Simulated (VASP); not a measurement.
Set up this calculation in VASP 6.6.1, as the native input.

| Quantity | Value |
| --- | --- |
| Task | single point |
| Functional | PBEsol |
| Dispersion | D4 |
| Potentials or basis | VASP PAW PBE potentials, release 64 (S, W_sv) |
| Cutoff | 400 eV |
| k mesh | 12 × 12 × 1 |
| Occupations | gaussian, width 0.04 eV |
| Spin | no spin polarisation |
| Dipole correction | yes |
| Further INCAR settings | ALGO = Normal; EDIFF = 1e-06; NBANDS = 20; NELMDL = -8 |

The structure of WS2 lies in POSCAR:

```
WS2
1.0
    3.1307378902      0.0000000000      0.0000000000
   -1.5653689451      2.7112985456      0.0000000000
    0.0000000000      0.0000000000     27.6769138272
S W
2 1
Direct
    0.6666666667      0.3333333333      0.5940195315
    0.6666666667      0.3333333333      0.7105009679
    0.3333333333      0.6666666667      0.6541737979
```

The input as run:

INCAR

```
SYSTEM = WS2
PREC = Accurate
ENCUT = 400
EDIFF = 1E-6
ISMEAR = 0
SIGMA = 0.04
LREAL = .FALSE.
LASPH = .TRUE.
NELM = 120
ALGO = Normal
ISIF = 2
LWAVE = .FALSE.
LCHARG = .FALSE.
LDIPOL = .TRUE.
IDIPOL = 3
DIPOL = 0.5 0.5 0.653
GGA = PS
IVDW = 13
NBANDS = 20
GGA_COMPAT = .FALSE.
NELMDL = -8
```

KPOINTS

```
regular mesh
0
G
  12 12 1
  0 0 0
```

Potentials or basis: VASP PAW PBE potentials, release 64 (S, W_sv).

Command:

```console
$ cat potpaw_PBE.64/S/POTCAR potpaw_PBE.64/W_sv/POTCAR > POTCAR
$ mpirun -np 1 vasp_std > vasp.out
```

It gave:

* Largest force: 1.637 eV/Å
* Band gap on the k mesh: 1.82 eV (least direct gap 2.11 eV)
* Dispersion energy per atom: -0.174 eV

Caveat: the PAW data sets were made with another functional, which shifts forces and pressure a little; spin-orbit coupling is left out, which moves the levels of the heavy elements.

Wall time 110 s on 1 thread of Intel Xeon 8481C, with other jobs on the host, peak memory 0.26 GiB.
